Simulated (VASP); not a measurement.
# PrMgH (P4/mmm) in VASP: notebook

PrMgH is run at these levels: PBE; tasks: relaxation of shape and atoms at fixed volume.

Program: VASP 6.6.1. These are calculated values, not measurements. Logs are shortened: lines on timing, memory, paths and dates and some standing lists are left out, and cuts for length are marked.

## Step 1: The cell of the first run

It takes space group P4/mmm (No. 123, tetragonal). The conventional cell has a = 3.709 Å, b = 3.709 Å, c = 4.641 Å, α = 90.00°, β = 90.00°, γ = 90.00°. Pr (site symmetry 4/mmm) has 4 H at 2.62 Å and 8 Mg at 3.50 Å and 4 Pr at 3.71 Å within 3.8 Å. Within 3.1 Å of Mg (site symmetry 4/mmm) lie 2 H at 2.32 Å. H (site symmetry 4/mmm) has 2 Mg at 2.32 Å and 4 Pr at 2.62 Å within 3.1 Å.

## Step 2: Relaxation of shape and atoms at fixed volume, PBE (21.28 Å³/atom)

The input, INCAR:

```
SYSTEM = PrMgH
PREC = Accurate
ENCUT = 690
EDIFF = 1E-7
ISMEAR = 0
SIGMA = 0.1
LREAL = .FALSE.
LASPH = .TRUE.
NELM = 300
ALGO = All
ISIF = 4
LWAVE = .FALSE.
LCHARG = .FALSE.
GGA = PE
IBRION = 2
NSW = 50
EDIFFG = -0.01
GGA_COMPAT = .FALSE.
NELMIN = 4
LMAXMIX = 6
ISEARCH = 1
KPAR = 4
```

The input, KPOINTS:

```
Automatic mesh
0
G
  12 12 10
  0 0 0
```

The input, POSCAR:

```
PrMgH
1.0
    3.7091902286      0.0000000000      0.0000000000
    0.0000000000      3.7091902286      0.0000000000
    0.0000000000      0.0000000000      4.6410102513
Pr Mg H
1 1 1
Direct
    0.0000000000      0.0000000000      0.0000000000
    0.5000000000      0.5000000000      0.5000000000
    0.5000000000      0.5000000000      0.0000000000
```

Potentials or basis: VASP PAW PBE potentials, release 64 (Pr, Mg, H).

On the command line:

```sh
$ cat potpaw_PBE.64/Pr/POTCAR potpaw_PBE.64/Mg/POTCAR potpaw_PBE.64/H/POTCAR > POTCAR
$ mpirun -np 4 vasp_std > vasp.out
```

OUTCAR:

```text
SYSTEM = PrMgH
   PREC = Accurate
   ENCUT = 690
   EDIFF = 1E-7
   ISMEAR = 0
   LREAL = .FALSE.
   LASPH = .TRUE.
   NELM = 300
   ISIF = 4
   GGA = PE
   IBRION = 2
   NSW = 50
   EDIFFG = -0.01
   NELMIN = 4

 ion  position               nearest neighbor table
   1  0.000  0.000  0.000-   2 3.50   2 3.50   2 3.50   2 3.50   2 3.50   2 3.50   2 3.50   2 3.50

   2  0.500  0.500  0.500-   1 3.50   1 3.50   1 3.50   1 3.50   1 3.50   1 3.50   1 3.50   1 3.50

   3  0.500  0.500  0.000-

  LATTYP: Found a simple tetragonal cell.
 ALAT       =     3.7091902286
 C/A-ratio  =     1.2512192595

  Lattice vectors:

 A1 = (   3.7091902286,   0.0000000000,   0.0000000000)
 A2 = (   0.0000000000,   3.7091902286,   0.0000000000)
 A3 = (   0.0000000000,   0.0000000000,   4.6410102513)

Analysis of symmetry for initial positions (statically):
=====================================================================
 Subroutine PRICEL returns:
 Original cell was already a primitive cell.

 Routine SETGRP: Setting up the symmetry group for a
 simple tetragonal supercell.

 Subroutine GETGRP returns: Found 16 space group operations
 (whereof 16 operations were pure point group operations)
 out of a pool of 16 trial point group operations.

The static configuration has the point symmetry D_4h.

Analysis of symmetry for dynamics (positions and initial velocities):
=====================================================================
 Subroutine PRICEL returns:
 Original cell was already a primitive cell.

 Routine SETGRP: Setting up the symmetry group for a
 simple tetragonal supercell.

 Subroutine GETGRP returns: Found 16 space group operations
 (whereof 16 operations were pure point group operations)
 out of a pool of 16 trial point group operations.

The dynamic configuration has the point symmetry D_4h.

 Subroutine INISYM returns: Found 16 space group operations
 (whereof 16 operations are pure point group operations),
 and found     1 'primitive' translations

----------------------------------------------------------------------------------------

                                     Primitive cell

  volume of cell :      63.8514

  direct lattice vectors                    reciprocal lattice vectors
     3.709190229  0.000000000  0.000000000     0.269600624  0.000000000  0.000000000
     0.000000000  3.709190229  0.000000000     0.000000000  0.269600624  0.000000000
     0.000000000  0.000000000  4.641010251     0.000000000  0.000000000  0.215470328

  length of vectors
     3.709190229  3.709190229  4.641010251     0.269600624  0.269600624  0.215470328

  position of ions in fractional coordinates (direct lattice)
     0.000000000  0.000000000  0.000000000
     0.500000000  0.500000000  0.500000000
     0.500000000  0.500000000  0.000000000

  ion indices of the primitive-cell ions
   primitive index   ion index
                 1           1
                 2           2
                 3           3

----------------------------------------------------------------------------------------

 KPOINTS: Automatic mesh

Automatic generation of k-mesh.
 Grid dimensions read from file:
 generate k-points for:   12   12   10

 Generating k-lattice:

  Cartesian coordinates                     Fractional coordinates (reciprocal lattice)
     0.022466719  0.000000000  0.000000000     0.083333333  0.000000000  0.000000000
     0.000000000  0.022466719  0.000000000     0.000000000  0.083333333  0.000000000
     0.000000000  0.000000000  0.021547033     0.000000000  0.000000000  0.100000000

  Length of vectors
     0.022466719  0.022466719  0.021547033

  Shift w.r.t. Gamma in fractional coordinates (k-lattice)
     0.000000000  0.000000000  0.000000000

 Subroutine IBZKPT returns following result:
 ===========================================

 Found    168 irreducible k-points:

 Following reciprocal coordinates:
            Coordinates               Weight
  0.000000  0.000000  0.000000      1.000000
  0.083333  0.000000  0.000000      4.000000
  0.166667  0.000000  0.000000      4.000000
[... 35 lines left out ...]
      1.75797      1.75797      0.00000         0.000000      0.000000      0.000000
 -----------------------------------------------------------------------------------
    total drift:                                0.000000      0.000000      0.000000

  FREE ENERGIE OF THE ION-ELECTRON SYSTEM (eV)
  ---------------------------------------------------
  free  energy   TOTEN  =       -10.3342968218 eV

  energy  without entropy=      -10.2273528333  energy(sigma->0) =      -10.28082483

--------------------------------------- Ionic step        5  -------------------------------------------

 number of electron      15.9999999 magnetization

 Free energy of the ion-electron system (eV)
  ---------------------------------------------------
  ext. energy  EPLUGINS =         0.00000000
  ---------------------------------------------------
  free energy    TOTEN  =       -10.33531586 eV

  energy without entropy =      -10.22821065  energy(sigma->0) =      -10.28176326

 E-fermi :   4.1426     XC(G=0):  -9.2123

 val. band max:        4.1429549324   @ k =   0.2500   0.2500   0.5000
 cond. band min:       4.1441463728   @ k =   0.3333   0.0000   0.2000
 fundamental gap:      0.0011914404
 Fermi energy:         4.1426322133

 k-point     1 :       0.0000    0.0000    0.0000
  band No.  band energies     occupation
      1     -31.8402      2.00000
      2     -13.8813      2.00000
      3     -13.4841      2.00000
      4     -13.4841      2.00000
      5      -2.2603      2.00000
      6       1.1275      2.00000
      7       3.7273      2.00000
      8       3.9850      1.97490
      9       4.1665      0.74322
     10       4.2330      0.20508
     11       4.2330      0.20508
     12       4.4210      0.00009

 k-point     2 :       0.0833    0.0000    0.0000
  band No.  band energies     occupation
      1     -31.8346      2.00000
      2     -13.8735      2.00000
      3     -13.5579      2.00000
      4     -13.4778      2.00000
      5      -2.1348      2.00000
      6       1.2042      2.00000
      7       3.8034      2.00000
      8       3.9731      1.98395
      9       4.1684      0.72372
     10       4.2319      0.21049
     11       4.2422      0.16239
     12       4.4151      0.00012
[... 316 lines left out ...]
 k-point    24 :       0.4167    0.3333    0.0000
  band No.  band energies     occupation
      1     -31.7027      2.00000
      2     -14.2624      2.00000
      3     -14.0698      2.00000
      4     -13.6892      2.00000
      5      -1.1062      2.00000
      6       3.2193      2.00000
      7       3.9078      1.99912
      8       4.1367      1.07348
      9       4.2840      0.04660
     10       4.2867      0.04272
     11       4.2916      0.03600
     12       4.3555      0.00270

 [... further k-points ...]

------------------------ aborting loop because EDIFF is reached ----------------------------------------

  FORCE on cell =-STRESS in cart. coord.  units (eV):
  Direction    XX          YY          ZZ          XY          YZ          ZX
  --------------------------------------------------------------------------------------
  -------------------------------------------------------------------------------------
  Total       -2.3250500     -2.3250500     -2.3217380      0.0000000     -0.0000000      0.0000000
  in kB      -58.3407669    -58.3407669    -58.2576617      0.0000000     -0.0000000      0.0000000
  external PRESSURE =     -58.3130651 kB  Pullay stress =       0.0000000 kB

 VOLUME and BASIS-vectors are now :
 -----------------------------------------------------------------------------
  energy-cutoff  :      690.00
  volume of cell :       63.85
      direct lattice vectors                 reciprocal lattice vectors
     3.538817144  0.000000000  0.000000000     0.282580297  0.000000000  0.000000000
     0.000000000  3.538817144  0.000000000     0.000000000  0.282580297  0.000000000
     0.000000000  0.000000000  5.098641735     0.000000000  0.000000000  0.196130666

 POSITION                                       TOTAL-FORCE (eV/Angst)
 -----------------------------------------------------------------------------------
      0.00000      0.00000      0.00000         0.000000      0.000000      0.000000
      1.76941      1.76941      2.54932         0.000000      0.000000      0.000000
      1.76941      1.76941      0.00000         0.000000      0.000000      0.000000
 -----------------------------------------------------------------------------------
    total drift:                                0.000000      0.000000      0.000000

  FREE ENERGIE OF THE ION-ELECTRON SYSTEM (eV)
  ---------------------------------------------------
  free  energy   TOTEN  =       -10.3353158578 eV

  energy  without entropy=      -10.2282051499  energy(sigma->0) =      -10.28176050

 reached required accuracy - stopping structural energy minimisation
```

It took 28 min on 4 MPI ranks of Intel Xeon Platinum 8259CL at 2.50GHz (Skylake/Cascade Lake), shared host; peak memory 0.63 GiB.

What came out:

- Free energy: -10.3353 eV
- Energy gained by relaxing: 17.5 meV/atom
- Ionic steps: 5
- Pressure after relaxing: -5.8 GPa
- Band gap on the k mesh: zero (bands 8 and 9 overlap by 0.13 eV)

The path:
| step | energy change (eV) | largest force (eV/Å) | pressure (GPa) | volume (Å³) |
| --- | --- | --- | --- | --- |
| 1 | 0.0000 | 0.0000 | -5.80 | 63.85 |
| 2 | -0.0107 | 0.0000 | -5.85 | 63.85 |
| 3 | -0.0361 | 0.0000 | -5.92 | 63.85 |
| 4 | -0.0515 | 0.0000 | -5.76 | 63.85 |
| 5 | -0.0525 | 0.0000 | -5.83 | 63.85 |

Final structure:
```
CELL_PARAMETERS angstrom
3.53882 0.00000 0.00000
0.00000 3.53882 0.00000
0.00000 0.00000 5.09864
ATOMIC_POSITIONS crystal
Pr 0.00000 0.00000 0.00000
Mg 0.50000 0.50000 0.50000
H 0.50000 0.50000 0.00000
```

Caveat: spin-orbit coupling is left out, which moves the levels of the heavy elements; semilocal functionals describe open f shells poorly, which spoils levels, moments and volumes. Spin polarisation is off, so any magnetic state and its effect on volume and gap are missing.

## Step 3: Relaxation of shape and atoms at fixed volume, PBE (17.03 Å³/atom)

This run uses another cell than the first one, of 17.03 Å³/atom.

The input, INCAR:

```
SYSTEM = PrMgH
PREC = Accurate
ENCUT = 600
EDIFF = 1E-6
ISMEAR = 0
SIGMA = 0.1
LREAL = .FALSE.
LASPH = .TRUE.
NELM = 60
ALGO = Normal
ISIF = 4
LWAVE = .FALSE.
LCHARG = .FALSE.
GGA = PE
IBRION = 2
NSW = 50
EDIFFG = -0.01
```

The input, KPOINTS:

```
regular mesh
0
G
  12 12 10
  0 0 0
```

The input, POSCAR:

```
PrMgH
1.0
    3.4551315985      0.0000000000      0.0000000000
    0.0000000000      3.4551315985      0.0000000000
    0.0000000000      0.0000000000      4.2788941385
Pr Mg H
1 1 1
Direct
    0.0000000000      0.0000000000      0.0000000000
    0.5000000000      0.5000000000      0.5000000000
    0.5000000000      0.5000000000      0.0000000000
```

Potentials or basis: VASP PAW PBE potentials, release 64 (Pr, Mg, H).

On the command line:

```sh
$ cat potpaw_PBE.64/Pr/POTCAR potpaw_PBE.64/Mg/POTCAR potpaw_PBE.64/H/POTCAR > POTCAR
$ mpirun -np 1 vasp_std > vasp.out
```

It took 8.2 min on 1 thread of AMD EPYC 9R14 (Zen 4), shared host; peak memory 0.33 GiB.

Results (log left out):

```
Free energy               : -10.5196 eV
Energy gained by relaxing : 25.9 meV/atom
Ionic steps               : 4
Pressure after relaxing   : 2.8 GPa
Band gap on the k mesh    : zero (bands 8 and 9 overlap by 0.18 eV)
```

Stress tensor (GPa, compression positive):
```
2.79 0.00 0.00
0.00 2.79 0.00
0.00 0.00 2.68
```

Step by step:
| step | energy change (eV) | largest force (eV/Å) | pressure (GPa) | volume (Å³) |
| --- | --- | --- | --- | --- |
| 1 | 0.0000 | 0.0000 | 3.16 | 51.08 |
| 2 | -0.0278 | 0.0000 | 3.02 | 51.08 |
| 3 | -0.0750 | 0.0000 | 2.82 | 51.08 |
| 4 | -0.0776 | 0.0000 | 2.76 | 51.08 |

Final structure:
```
Pr Mg H
1.0
     3.30652    0.00000    0.00000
     0.00000    3.30652    0.00000
     0.00000    0.00000    4.67216
Pr Mg H
1 1 1
Direct
  0.00000 0.00000 0.00000
  0.50000 0.50000 0.50000
  0.50000 0.50000 0.00000
```

Levels at points of the mesh, in eV from the Fermi level:
| k point | band 6 | band 7 | band 8 | band 9 | band 10 | band 11 |
| --- | --- | --- | --- | --- | --- | --- |
| (0.00, 0.00, 0.00) | -3.48 | -0.76 | -0.13 | 0.03 | 0.11 | 0.11 |
| (0.50, 0.00, 0.00) | -2.23 | -1.16 | -0.71 | 0.07 | 0.07 | 0.16 |
| (0.50, 0.50, 0.00) | -0.14 | -0.05 | -0.05 | 0.23 | 0.23 | 0.39 |
| (0.00, 0.00, 0.50) | -3.38 | -0.59 | -0.03 | -0.01 | 0.11 | 0.11 |
| (0.50, 0.00, 0.50) | -3.35 | -0.57 | -0.31 | 0.10 | 0.12 | 0.25 |
| (0.50, 0.50, 0.50) | -1.23 | -1.23 | -0.44 | 0.18 | 0.18 | 0.29 |

Caveat: spin-orbit coupling is left out, which moves the levels of the heavy elements; semilocal functionals describe open f shells poorly, which spoils levels, moments and volumes. Spin polarisation is off, so any magnetic state and its effect on volume and gap are missing.

## Step 4: Relaxation of shape and atoms at fixed volume, PBE (17.61 Å³/atom)

This run uses another cell than the first one, of 17.61 Å³/atom.

The input, INCAR:

```
SYSTEM = PrMgH
ALGO = Normal ; EDIFF = 1E-7
EDIFFG = -0.01 ; ENCUT = 600
GGA = PE ; IBRION = 2
ISIF = 4 ; ISMEAR = 0
LASPH = .TRUE. ; LCHARG = .FALSE.
LREAL = .FALSE. ; LWAVE = .FALSE.
NELM = 80 ; NSW = 50
PREC = Accurate ; SIGMA = 0.1
```

The input, KPOINTS:

```
k-points
0
G
  12 12 10
  0 0 0
```

The input, POSCAR:

```
PrMgH
1.0
    3.4893621469      0.0000000000      0.0000000000
    0.0000000000      3.4893621469      0.0000000000
    0.0000000000      0.0000000000      4.3383776888
Pr Mg H
1 1 1
Direct
    0.0000000000      0.0000000000      0.0000000000
    0.5000000000      0.5000000000      0.5000000000
    0.5000000000      0.5000000000      0.0000000000
```

On the command line:

```sh
$ cat potpaw_PBE.64/Pr/POTCAR potpaw_PBE.64/Mg/POTCAR potpaw_PBE.64/H/POTCAR > POTCAR
$ mpirun -np 1 vasp_std > vasp.out
```

It took 13 min on 1 thread of AMD EPYC 9R14 (Zen 4), shared host; peak memory 0.34 GiB.

Results (log left out):

```
Free energy               : -10.5397 eV
Energy gained by relaxing : 23.2 meV/atom
Ionic steps               : 4
Pressure after relaxing   : 0.9 GPa
Band gap on the k mesh    : zero (bands 8 and 9 overlap by 0.17 eV)
```

Stress tensor (GPa, compression positive):
```
0.98 0.00 0.00
0.00 0.98 0.00
0.00 0.00 0.86
```

Step by step:
| step | energy change (eV) | largest force (eV/Å) | pressure (GPa) | volume (Å³) |
| --- | --- | --- | --- | --- |
| 1 | 0.0000 | 0.0000 | 1.27 | 52.82 |
| 2 | -0.0235 | 0.0000 | 1.18 | 52.82 |
| 3 | -0.0657 | 0.0000 | 0.95 | 52.82 |
| 4 | -0.0695 | 0.0000 | 0.94 | 52.82 |

Final structure:
```yaml
crystal:
  lattice:
    - [3.34155, 0.00000, 0.00000]
    - [0.00000, 3.34155, 0.00000]
    - [0.00000, 0.00000, 4.73069]
  atoms:
    - { symbol: Pr, position: [0.00000, 0.00000, 0.00000] }
    - { symbol: Mg, position: [0.50000, 0.50000, 0.50000] }
    - { symbol: H, position: [0.50000, 0.50000, 0.00000] }
```

Levels at points of the mesh, in eV from the Fermi level:
| k point | band 6 | band 7 | band 8 | band 9 | band 10 | band 11 |
| --- | --- | --- | --- | --- | --- | --- |
| (0.00, 0.00, 0.00) | -3.40 | -0.70 | -0.13 | 0.03 | 0.11 | 0.11 |
| (0.50, 0.00, 0.00) | -2.21 | -1.11 | -0.69 | 0.06 | 0.09 | 0.15 |
| (0.50, 0.50, 0.00) | -0.13 | -0.04 | -0.04 | 0.22 | 0.22 | 0.36 |
| (0.00, 0.00, 0.50) | -3.40 | -0.53 | -0.02 | -0.01 | 0.11 | 0.11 |
| (0.50, 0.00, 0.50) | -3.27 | -0.58 | -0.34 | 0.09 | 0.11 | 0.24 |
| (0.50, 0.50, 0.50) | -1.16 | -1.16 | -0.42 | 0.17 | 0.17 | 0.28 |

Caveat: spin-orbit coupling is left out, which moves the levels of the heavy elements; semilocal functionals describe open f shells poorly, which spoils levels, moments and volumes. Spin polarisation is off, so any magnetic state and its effect on volume and gap are missing.

## Step 5: Relaxation of shape and atoms at fixed volume, PBE (18.19 Å³/atom)

This run uses another cell than the first one, of 18.19 Å³/atom.

The input, INCAR:

```
SYSTEM = PrMgH
PREC = Accurate ; ENCUT = 600
EDIFF = 1E-6 ; ISMEAR = 0
SIGMA = 0.1 ; LREAL = .FALSE.
LASPH = .TRUE. ; NELM = 60
ALGO = Normal ; ISIF = 4
LWAVE = .FALSE. ; LCHARG = .FALSE.
GGA = PE ; IBRION = 2
NSW = 50 ; EDIFFG = -0.01
```

The input, KPOINTS:

```
Automatic mesh
0
G
  12 12 10
  0 0 0
```

The input, POSCAR:

```
PrMgH
1.0
    3.5229831674      0.0000000000      0.0000000000
    0.0000000000      3.5229831674      0.0000000000
    0.0000000000      0.0000000000      4.3962742194
Pr Mg H
1 1 1
Direct
    0.0000000000      0.0000000000      0.0000000000
    0.5000000000      0.5000000000      0.5000000000
    0.5000000000      0.5000000000      0.0000000000
```

On the command line:

```sh
$ cat potpaw_PBE.64/Pr/POTCAR potpaw_PBE.64/Mg/POTCAR potpaw_PBE.64/H/POTCAR > POTCAR
$ mpirun -np 1 vasp_std > vasp.out
```

Wall time 15 min (1 thread of AMD EPYC 9R14 (Zen 4), shared host); peak memory 0.34 GiB.

The run converged. Its results:

* Free energy: -10.5416 eV
* Energy gained by relaxing: 20.9 meV/atom
* Ionic steps: 5
* Pressure after relaxing: -0.6 GPa
* Band gap on the k mesh: zero (bands 8 and 9 overlap by 0.15 eV)

The path:
```tsv
step	energy change (eV)	largest force (eV/Å)	pressure (GPa)	volume (Å³)
1	0.0000	0.0000	-0.33	54.56
2	-0.0199	0.0000	-0.46	54.56
3	-0.0576	0.0000	-0.60	54.56
4	-0.0212	0.0000	-0.18	54.56
5	-0.0628	0.0000	-0.61	54.56
```

Final structure:
```yaml
crystal:
  lattice:
    - [3.38114, 0.00000, 0.00000]
    - [0.00000, 3.38114, 0.00000]
    - [0.00000, 0.00000, 4.77287]
  atoms:
    - { symbol: Pr, position: [0.00000, 0.00000, 0.00000] }
    - { symbol: Mg, position: [0.50000, 0.50000, 0.50000] }
    - { symbol: H, position: [0.50000, 0.50000, 0.00000] }
```

Levels at points of the mesh, in eV from the Fermi level:
| k point | band 4 | band 5 | band 6 | band 7 | band 8 | band 9 | band 10 | band 11 | band 12 |
| --- | --- | --- | --- | --- | --- | --- | --- | --- | --- |
| (0.00, 0.00, 0.00) | -17.33 | -6.84 | -3.30 | -0.64 | -0.14 | 0.03 | 0.10 | 0.10 | 0.34 |
| (0.50, 0.00, 0.00) | -17.18 | -3.99 | -2.19 | -1.04 | -0.67 | 0.06 | 0.11 | 0.13 | 0.24 |
| (0.50, 0.50, 0.00) | -17.55 | -6.38 | -0.12 | -0.04 | -0.04 | 0.20 | 0.20 | 0.34 | 0.43 |
| (0.00, 0.00, 0.50) | -17.33 | -6.24 | -3.41 | -0.48 | -0.02 | -0.01 | 0.10 | 0.10 | 0.34 |
| (0.50, 0.00, 0.50) | -17.18 | -3.62 | -3.19 | -0.60 | -0.35 | 0.09 | 0.11 | 0.22 | 0.31 |
| (0.50, 0.50, 0.50) | -17.60 | -6.22 | -1.12 | -1.12 | -0.41 | 0.17 | 0.17 | 0.26 | 0.26 |

Caveat: spin-orbit coupling is left out, which moves the levels of the heavy elements; semilocal functionals describe open f shells poorly, which spoils levels, moments and volumes.

## Step 6: Summary

```tsv
cell	cutoff (eV)	second try	gap on the mesh (eV)	pressure (GPa)
relaxed from a = 3.709, b = 3.709, c = 4.641 Å, 3 atoms	690	not_converged	none	-5.8
relaxed from a = 3.455, b = 3.455, c = 4.279 Å, 3 atoms	600	-	none	2.8
relaxed from a = 3.489, b = 3.489, c = 4.338 Å, 3 atoms	600	-	none	0.9
relaxed from a = 3.523, b = 3.523, c = 4.396 Å, 3 atoms	600	-	none	-0.6
```

Alike in all rows: task relaxation of shape and atoms at fixed volume; level PBE; potentials or basis VASP PAW PBE potentials, release 64 (Pr, Mg, H); no spin polarisation; k mesh 12 × 12 × 10; smearing gaussian 0.1 eV.

Caveats: spin-orbit coupling is left out, which moves the levels of the heavy elements; semilocal functionals describe open f shells poorly, which spoils levels, moments and volumes.

Absolute energies hang on the potentials; compare differences alone.
